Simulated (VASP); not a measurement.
# SnC4 (Cmmm) in VASP: notebook

The runs below take SnC4 through single point, with PBE.

Everything below comes from runs of VASP 6.6.1. Logs are shortened: lines on timing, memory, paths and dates and some standing lists are left out, and cuts for length are marked.

## 1. The cell of the first run

It takes space group Cmmm (No. 65, orthorhombic). The conventional cell has a = 6.219 Å, b = 6.686 Å, c = 3.124 Å, α = 90.00°, β = 90.00°, γ = 90.00°. Within 3.4 Å of Sn (site symmetry mmm) lie 10 C at 2.60 to 3.20 Å and 2 Sn at 3.12 Å. Within 2.0 Å of C (site symmetry m2m) lie 5 C at 1.48 to 1.88 Å. C (site symmetry 2mm) has 5 C at 1.47 to 1.88 Å within 2.0 Å.

The cell was generated, and may not be a known phase.

## 2. Single point, PBE

INCAR reads:

```
ALGO = Normal
EDIFF = 1E-6
ENCUT = 600
GGA = PE
GGA_COMPAT = F
ISIF = 2
ISMEAR = 0
LASPH = T
LCHARG = F
LREAL = F
LWAVE = F
NBANDS = 23
NELM = 120
PREC = Accurate
SIGMA = 0.2
```

KPOINTS reads:

```
k-points
0
Gamma
  3 3 5
```

POSCAR reads:

```
SnC4
1.0
    3.1092796495     -3.3428735275      0.0000000000
    3.1092796495      3.3428735275      0.0000000000
    0.0000000000      0.0000000000      3.1236334373
Sn C
1 4
Direct
    0.5000000000      0.5000000000      0.5000000000
    0.8893610321      0.1106389679      0.5000000000
    0.1178805214      0.1178805214      0.0000000000
    0.8821194786      0.8821194786      0.0000000000
    0.1106389679      0.8893610321      0.5000000000
```

Potentials or basis: VASP PAW PBE potentials, release 64 (Sn_d, C).

Started as:

```sh
$ cat potpaw_PBE.64/Sn_d/POTCAR potpaw_PBE.64/C/POTCAR > POTCAR
$ mpirun -np 1 vasp_std > vasp.out
```

OUTCAR:

```text
EDIFF = 1E-6
   ENCUT = 600
   GGA = PE
   ISIF = 2
   ISMEAR = 0
   LASPH = T
   LREAL = F
   NELM = 120
   PREC = Accurate

 ion  position               nearest neighbor table
   1  0.500  0.500  0.500-   2 2.60   5 2.60   4 2.84   3 2.84   3 2.84   4 2.84
   2  0.889  0.111  0.500-   5 1.48   4 1.88   3 1.88   3 1.88   4 1.88   1 2.60
   3  0.118  0.118  0.000-   4 1.47   2 1.88   5 1.88   2 1.88   5 1.88   1 2.84   1 2.84
   4  0.882  0.882  0.000-   3 1.47   2 1.88   5 1.88   2 1.88   5 1.88   1 2.84   1 2.84
   5  0.111  0.889  0.500-   2 1.48   3 1.88   4 1.88   3 1.88   4 1.88   1 2.60

  LATTYP: Found a base centered orthorhombic cell.
 ALAT       =     6.2185592990
 B/A-ratio  =     1.0751279731
 C/A-ratio  =     0.5023082176

  Lattice vectors:

 A1 = (   3.1092796495,  -3.3428735275,   0.0000000000)
 A2 = (   3.1092796495,   3.3428735275,   0.0000000000)
 A3 = (   0.0000000000,   0.0000000000,   3.1236334373)

Analysis of symmetry for initial positions (statically):
=====================================================================
 Subroutine PRICEL returns:
 Original cell was already a primitive cell.

 Routine SETGRP: Setting up the symmetry group for a
 base centered orthorhombic supercell.

 Subroutine GETGRP returns: Found  8 space group operations
 (whereof  8 operations were pure point group operations)
 out of a pool of  8 trial point group operations.

The static configuration has the point symmetry D_2h.

Analysis of symmetry for dynamics (positions and initial velocities):
=====================================================================
 Subroutine PRICEL returns:
 Original cell was already a primitive cell.

 Routine SETGRP: Setting up the symmetry group for a
 base centered orthorhombic supercell.

 Subroutine GETGRP returns: Found  8 space group operations
 (whereof  8 operations were pure point group operations)
 out of a pool of  8 trial point group operations.

The dynamic configuration has the point symmetry D_2h.

 Subroutine INISYM returns: Found  8 space group operations
 (whereof  8 operations are pure point group operations),
 and found     1 'primitive' translations

----------------------------------------------------------------------------------------

                                     Primitive cell

  volume of cell :      64.9336

  direct lattice vectors                    reciprocal lattice vectors
     3.109279649 -3.342873528  0.000000000     0.160808951 -0.149571916  0.000000000
     3.109279649  3.342873528  0.000000000     0.160808951  0.149571916  0.000000000
     0.000000000  0.000000000  3.123633437     0.000000000  0.000000000  0.320139997

  length of vectors
     4.565350300  4.565350300  3.123633437     0.219616204  0.219616204  0.320139997

  position of ions in fractional coordinates (direct lattice)
     0.500000000  0.500000000  0.500000000
     0.889361032  0.110638968  0.500000000
     0.117880521  0.117880521  0.000000000
     0.882119479  0.882119479  0.000000000
     0.110638968  0.889361032  0.500000000

  ion indices of the primitive-cell ions
   primitive index   ion index
                 1           1
                 2           2
                 3           3
                 4           4
                 5           5

----------------------------------------------------------------------------------------

 KPOINTS: k-points

Automatic generation of k-mesh.
 Grid dimensions read from file:
 generate k-points for:    3    3    5

 Generating k-lattice:

  Cartesian coordinates                     Fractional coordinates (reciprocal lattice)
     0.053602984 -0.049857305  0.000000000     0.333333333  0.000000000  0.000000000
     0.053602984  0.049857305  0.000000000     0.000000000  0.333333333  0.000000000
     0.000000000  0.000000000  0.064027999     0.000000000  0.000000000  0.200000000

  Length of vectors
     0.073205401  0.073205401  0.064027999

  Shift w.r.t. Gamma in fractional coordinates (k-lattice)
     0.000000000  0.000000000  0.000000000

 Subroutine IBZKPT returns following result:
 ===========================================

 Found     12 irreducible k-points:

 Following reciprocal coordinates:
            Coordinates               Weight
  0.000000  0.000000  0.000000      1.000000
  0.333333 -0.000000  0.000000      4.000000
  0.333333  0.333333  0.000000      2.000000
 -0.333333  0.333333  0.000000      2.000000
  0.000000  0.000000  0.200000      2.000000
  0.333333 -0.000000  0.200000      8.000000
  0.333333  0.333333  0.200000      4.000000
 -0.333333  0.333333  0.200000      4.000000
  0.000000  0.000000  0.400000      2.000000
  0.333333 -0.000000  0.400000      8.000000
  0.333333  0.333333  0.400000      4.000000
 -0.333333  0.333333  0.400000      4.000000
   k-points           NKPTS =     12   k-points in BZ     NKDIM =     12   number of bands    NBANDS=     23
   number of dos      NEDOS =    301   number of ions     NIONS =      5
   total plane-waves  NPLWV =  36288
   dimension x,y,z NGX =    36 NGY =   36 NGZ =   28
   dimension x,y,z NGXF=    72 NGYF=   72 NGZF=   56
   ions per type =               1   4
   NGX,Y,Z   is equivalent  to a cutoff of  13.11, 13.11, 14.90 a.u.
   NGXF,Y,Z  is equivalent  to a cutoff of  26.22, 26.22, 29.80 a.u.
 SYSTEM =  unknown system
   PREC   = accura    normal or accurate (medium, high low for compatibility)
   ISTART =      0    job   : 0-new  1-cont  2-samecut
   ICHARG =      2    charge: 1-file 2-atom 10-const
   ISPIN  =      1    spin polarized calculation?
   LNONCOLLINEAR =      F non collinear calculations
   LSORBIT =      F    spin-orbit coupling
   LASPH  =      T    aspherical Exc in radial PAW
   ENCUT  =  600.0 eV  44.10 Ry    6.64 a.u.   9.12  9.12  6.24*2*pi/ulx,y,z
   NELM   =    120;   NELMIN=  2; NELMDL= -5     # of ELM steps
   EDIFF  = 0.1E-05   stopping-criterion for ELM
   LREAL  =      F    real-space projection
   EDIFFG = 0.1E-04   stopping-criterion for IOM
   NSW    =      0    number of steps for IOM
   IBRION =     -1    ionic relax: 0-MD 1-quasi-New 2-CG
   NFREE  =      0    steps in history (QN), initial steepest desc. (CG)
   ISIF   =      2    stress and relaxation
   ISYM   =      2    0-nonsym 1-usesym 2-fastsym
   POTIM  = 0.5000    time-step for ionic-motion
   TEBEG  =    0.0;   TEEND  =   0.0 temperature during run
   PSTRESS=    0.0 pullay stress
   NELECT =      30.0000    total number of electrons
   NUPDOWN=      -1.0000    fix difference up-down
   EMIN   =  10.00;   EMAX   =-10.00  energy-range for DOS
   EFERMI =   0.00;   METHOD = LEGACY
   ISMEAR =     0;   SIGMA  =   0.20  broadening in eV -4-tet -1-fermi 0-gaus
   EFERMI_NEDOS =   21; number of points for ismear=-14 and -15
   IALGO  =     38    algorithm
   IMIX   =      4    mixing-type and parameters
     AMIX     =   0.40;   BMIX     =  1.00
     AMIX_MAG =   1.60;   BMIX_MAG =  1.00
  volume/ion in A,a.u.               =      12.99        87.64
  Fermi-wavevector in a.u.,A,eV,Ry     =   1.265587  2.391613 21.792592  1.601710
  Thomas-Fermi vector in A             =   2.398832
   LORBIT       =      0    0 simple, 1 ext, 2 COOP (PROOUT), +10 PAW based schemes
   GGA     = PE    functional components
   LHFCALC =     F    Hartree Fock is set to
   AEXX    =    0.0000 exact exchange contribution
   IVDW    =     0    specifies the selected vdW correction
   LEPSILON=     F    determine dielectric tensor
   LRPA    =     F    only Hartree local field effects (RPA)
 non-spin polarized calculation
 Gauss-broadening in eV      SIGMA  =   0.20
  energy-cutoff  :      600.00
  volume of cell :       64.93
 maximum number of plane-waves:      2184
   NGX = 19   NGY = 19   NGZ = 13

 number of electron      30.0000009 magnetization

 Free energy of the ion-electron system (eV)
  ---------------------------------------------------
  ext. energy  EPLUGINS =         0.00000000
  ---------------------------------------------------
  free energy    TOTEN  =       -28.04314092 eV

  energy without entropy =      -28.02028277  energy(sigma->0) =      -28.03171185

 E-fermi :   5.7861     XC(G=0): -10.4068

 val. band max:        5.5749867563   @ k =   0.0000   0.0000   0.4000
 cond. band min:       5.8841402043   @ k =   0.0000   0.0000   0.0000
 fundamental gap:      0.3091534480
 Fermi energy:         5.7860951748

 k-point     1 :       0.0000    0.0000    0.0000
  band No.  band energies     occupation
      1     -16.0415      2.00000
      2     -15.8758      2.00000
      3     -15.8687      2.00000
      4     -15.8398      2.00000
      5     -15.7851      2.00000
      6     -13.8985      2.00000
[... 15 lines left out ...]
     22      12.7417      0.00000
     23      14.7498      0.00000

 k-point     2 :       0.3333   -0.0000    0.0000
  band No.  band energies     occupation
      1     -16.0379      2.00000
      2     -15.8732      2.00000
      3     -15.8709      2.00000
      4     -15.8402      2.00000
      5     -15.7855      2.00000
      6     -13.8630      2.00000
[... 15 lines left out ...]
     22      13.5006      0.00000
     23      13.5870      0.00000

 k-point     3 :       0.3333    0.3333    0.0000
  band No.  band energies     occupation
      1     -16.0363      2.00000
      2     -15.8846      2.00000
      3     -15.8684      2.00000
      4     -15.8405      2.00000
      5     -15.7858      2.00000
      6     -13.8125      2.00000
[... 15 lines left out ...]
     22      12.8016      0.00000
     23      15.2330      0.00000

 k-point     4 :      -0.3333    0.3333    0.0000
  band No.  band energies     occupation
      1     -16.0381      2.00000
      2     -15.8859      2.00000
      3     -15.8683      2.00000
      4     -15.8404      2.00000
      5     -15.7859      2.00000
      6     -13.8100      2.00000
[... 15 lines left out ...]
     22      12.9047      0.00000
     23      14.9804      0.00000

 k-point     5 :       0.0000    0.0000    0.2000
  band No.  band energies     occupation
      1     -15.9555      2.00000
      2     -15.8756      2.00000
      3     -15.8720      2.00000
      4     -15.8527      2.00000
      5     -15.8179      2.00000
      6     -13.4099      2.00000
[... 15 lines left out ...]
     22      12.0366      0.00000
     23      13.4958      0.00000

 k-point     6 :       0.3333   -0.0000    0.2000
  band No.  band energies     occupation
      1     -15.9526      2.00000
      2     -15.8766      2.00000
      3     -15.8687      2.00000
      4     -15.8547      2.00000
      5     -15.8186      2.00000
      6     -13.3741      2.00000
[... 15 lines left out ...]
     22      11.6727      0.00000
     23      13.4225      0.00000

 k-point     7 :       0.3333    0.3333    0.2000
  band No.  band energies     occupation
      1     -15.9526      2.00000
      2     -15.8773      2.00000
      3     -15.8649      2.00000
      4     -15.8621      2.00000
      5     -15.8191      2.00000
      6     -13.3288      2.00000
[... 15 lines left out ...]
     22      11.5888      0.00000
     23      14.1716      0.00000

 k-point     8 :      -0.3333    0.3333    0.2000
  band No.  band energies     occupation
      1     -15.9554      2.00000
      2     -15.8766      2.00000
      3     -15.8649      2.00000
      4     -15.8619      2.00000
      5     -15.8192      2.00000
      6     -13.3281      2.00000
[... 15 lines left out ...]
     22      11.7273      0.00000
     23      13.9942      0.00000

 k-point     9 :       0.0000    0.0000    0.4000
  band No.  band energies     occupation
      1     -15.9326      2.00000
      2     -15.8846      2.00000
      3     -15.8704      2.00000
      4     -15.8659      2.00000
      5     -15.7568      2.00000
      6     -11.9478      2.00000
[... 15 lines left out ...]
     22      13.0034      0.00000
     23      14.3265      0.00000

 k-point    10 :       0.3333   -0.0000    0.4000
  band No.  band energies     occupation
      1     -15.9343      2.00000
      2     -15.8862      2.00000
      3     -15.8715      2.00000
      4     -15.8627      2.00000
      5     -15.7540      2.00000
      6     -11.9136      2.00000
[... 15 lines left out ...]
     22      13.4040      0.00000
     23      13.7256      0.00000

 k-point    11 :       0.3333    0.3333    0.4000
  band No.  band energies     occupation
      1     -15.9351      2.00000
      2     -15.8907      2.00000
      3     -15.8722      2.00000
      4     -15.8594      2.00000
      5     -15.7526      2.00000
      6     -11.8773      2.00000
[... 15 lines left out ...]
     22      13.5076      0.00000
     23      13.6120      0.00000

 k-point    12 :      -0.3333    0.3333    0.4000
  band No.  band energies     occupation
      1     -15.9343      2.00000
      2     -15.8926      2.00000
      3     -15.8725      2.00000
      4     -15.8593      2.00000
      5     -15.7521      2.00000
      6     -11.8786      2.00000
[... 15 lines left out ...]
     22      13.3922      0.00000
     23      13.4216      0.00000

------------------------ aborting loop because EDIFF is reached ----------------------------------------

  FORCE on cell =-STRESS in cart. coord.  units (eV):
  Direction    XX          YY          ZZ          XY          YZ          ZX
  --------------------------------------------------------------------------------------
  -------------------------------------------------------------------------------------
  Total        0.0046806      0.0023015     -0.1999694     -0.0000000      0.0000000      0.0000000
  in kB        0.1154899      0.0567867     -4.9340588     -0.0000000      0.0000000      0.0000000
  external PRESSURE =      -1.5872607 kB  Pullay stress =       0.0000000 kB

 VOLUME and BASIS-vectors are now :
 -----------------------------------------------------------------------------
  energy-cutoff  :      600.00
  volume of cell :       64.93
      direct lattice vectors                 reciprocal lattice vectors
     3.109279649 -3.342873528  0.000000000     0.160808951 -0.149571916  0.000000000
     3.109279649  3.342873528  0.000000000     0.160808951  0.149571916  0.000000000
     0.000000000  0.000000000  3.123633437     0.000000000  0.000000000  0.320139997

 POSITION                                       TOTAL-FORCE (eV/Angst)
 -----------------------------------------------------------------------------------
      3.10928      0.00000      1.56182        -0.000000     -0.000000      0.000000
      3.10928     -2.60317      1.56182        -0.000000      0.133950      0.000000
      0.73305      0.00000      0.00000         0.123529      0.000000     -0.000000
      5.48551      0.00000      0.00000        -0.123529      0.000000      0.000000
      3.10928      2.60317      1.56182        -0.000000     -0.133950      0.000000
 -----------------------------------------------------------------------------------
    total drift:                                0.000000      0.000000      0.000000

  FREE ENERGIE OF THE ION-ELECTRON SYSTEM (eV)
  ---------------------------------------------------
  free  energy   TOTEN  =       -28.0431409214 eV

  energy  without entropy=      -28.0202827687  energy(sigma->0) =      -28.03171185
```

Run time: 17 s. Hardware: 1 thread of Intel Xeon 8481C, shared host; peak memory 0.19 GiB.

What came out:

| Property | Result |
| --- | --- |
| Free energy | -28.0431 eV |
| Pressure | -0.2 GPa |
| Largest force | 0.134 eV/Å |
| Band gap on the k mesh | zero (bands 15 and 16 overlap by 1.87 eV) |

Forces in eV/Å, atoms in the order of the input:
```
Sn   0.000  0.000  0.000
C    0.000  0.134  0.000
C    0.124  0.000  0.000
C   -0.124  0.000  0.000
C    0.000 -0.134  0.000
```

Caveat: the k points lie up to 0.46 Å⁻¹ apart, too coarse for converged energies and pressures of a metal; spin-orbit coupling is left out, which moves the levels of the heavy elements.

## 3. Single point, PBE

This run uses another cell than the first one, of 10.82 Å³/atom.

INCAR reads:

```
PREC = Accurate ; ENCUT = 600
EDIFF = 1E-6 ; ISMEAR = 0
SIGMA = 0.2 ; LREAL = False
LASPH = True ; NELM = 120
ALGO = Normal ; ISIF = 2
LWAVE = False ; LCHARG = False
GGA = PE ; NBANDS = 23
GGA_COMPAT = False
```

KPOINTS reads:

```
Automatic mesh
0
Gamma
  3 3 5
```

POSCAR reads:

```
SnC4
1.0
    3.1574508604     -3.0768928373      0.0000000000
    3.1574508604      3.0768928373      0.0000000000
    0.0000000000      0.0000000000      2.7850443509
Sn C
1 4
Direct
    0.0000000000      0.0000000000      0.0000000000
    0.6757761913      0.3242238087      0.5000000000
    0.3242238087      0.6757761913      0.5000000000
    0.3847152486      0.3847152486      0.0000000000
    0.6152847514      0.6152847514      0.0000000000
```

Potentials or basis: VASP PAW PBE potentials, release 64 (Sn_d, C).

Started as:

```sh
$ cat potpaw_PBE.64/Sn_d/POTCAR potpaw_PBE.64/C/POTCAR > POTCAR
$ mpirun -np 1 vasp_std > vasp.out
```

OUTCAR:

```text
PREC = Accurate
   ENCUT = 600
   EDIFF = 1E-6
   ISMEAR = 0
   LREAL = False
   LASPH = True
   NELM = 120
   ISIF = 2
   GGA = PE

 ion  position               nearest neighbor table
   1  0.000  0.000  0.000-   4 2.43   5 2.43   2 2.43   3 2.43   2 2.43   3 2.43
   2  0.676  0.324  0.500-   4 1.91   5 1.91   4 1.91   5 1.91   1 2.43   1 2.43
   3  0.324  0.676  0.500-   4 1.91   5 1.91   4 1.91   5 1.91   1 2.43   1 2.43
   4  0.385  0.385  0.000-   5 1.46   3 1.91   2 1.91   2 1.91   3 1.91   1 2.43
   5  0.615  0.615  0.000-   4 1.46   3 1.91   2 1.91   2 1.91   3 1.91   1 2.43

  LATTYP: Found a base centered orthorhombic cell.
[... 501 lines left out ...]
  -------------------------------------------------------------------------------------
  Total        0.0314867      0.0395935     -0.0027097      0.0000000      0.0000000      0.0000000
  in kB        0.9322366      1.1722598     -0.0802265      0.0000000      0.0000000      0.0000000
  external PRESSURE =       0.6747566 kB  Pullay stress =       0.0000000 kB

 VOLUME and BASIS-vectors are now :
 -----------------------------------------------------------------------------
  energy-cutoff  :      600.00
  volume of cell :       54.11
      direct lattice vectors                 reciprocal lattice vectors
     3.157450860 -3.076892837  0.000000000     0.158355592 -0.162501597  0.000000000
     3.157450860  3.076892837  0.000000000     0.158355592  0.162501597  0.000000000
     0.000000000  0.000000000  2.785044351     0.000000000  0.000000000  0.359060709

 POSITION                                       TOTAL-FORCE (eV/Angst)
 -----------------------------------------------------------------------------------
      0.00000      0.00000      0.00000        -0.000000     -0.000000      0.000000
      3.15745     -1.08169      1.39252        -0.000000     -0.013000      0.000000
      3.15745      1.08169      1.39252        -0.000000      0.013000      0.000000
      2.42944      0.00000      0.00000        -0.058714      0.000000     -0.000000
      3.88546      0.00000      0.00000         0.058714      0.000000      0.000000
 -----------------------------------------------------------------------------------
    total drift:                                0.000000     -0.000000      0.000000

  FREE ENERGIE OF THE ION-ELECTRON SYSTEM (eV)
  ---------------------------------------------------
  free  energy   TOTEN  =       -27.4034887194 eV

  energy  without entropy=      -27.3745552846  energy(sigma->0) =      -27.38902200
```

stdout:

```text
POSCAR found type information on POSCAR SnC
 POSCAR found :  2 types and       5 ions
 scaLAPACK will be used
 LDA part: xc-table for (Slater+PW92), standard interpolation
 POSCAR, INCAR and KPOINTS ok, starting setup
 FFT: planning ... GRIDC
 FFT: planning ... GRID_SOFT
 FFT: planning ... GRID
 WAVECAR not read
 entering main loop
```

Run time: 12 s. Hardware: 1 thread of Intel Xeon 8481C, shared host; peak memory 0.18 GiB.

Results:

```yaml
Free_energy: -27.4035 eV
Pressure: 0.1 GPa
Largest_force: 0.059 eV/Å
Band_gap_on_the_k_mesh: zero (bands 15 and 16 overlap by 1.38 eV)
```

Forces on the atoms (eV/Å):
```
Sn   0.000  0.000  0.000
C    0.000 -0.013  0.000
C    0.000  0.013  0.000
C   -0.059  0.000  0.000
C    0.059  0.000  0.000
```

Caveat: the k points lie up to 0.48 Å⁻¹ apart, too coarse for converged energies and pressures of a metal; spin-orbit coupling is left out, which moves the levels of the heavy elements.

The gap in the log of VASP goes by the Fermi energy; the results here count the filled bands.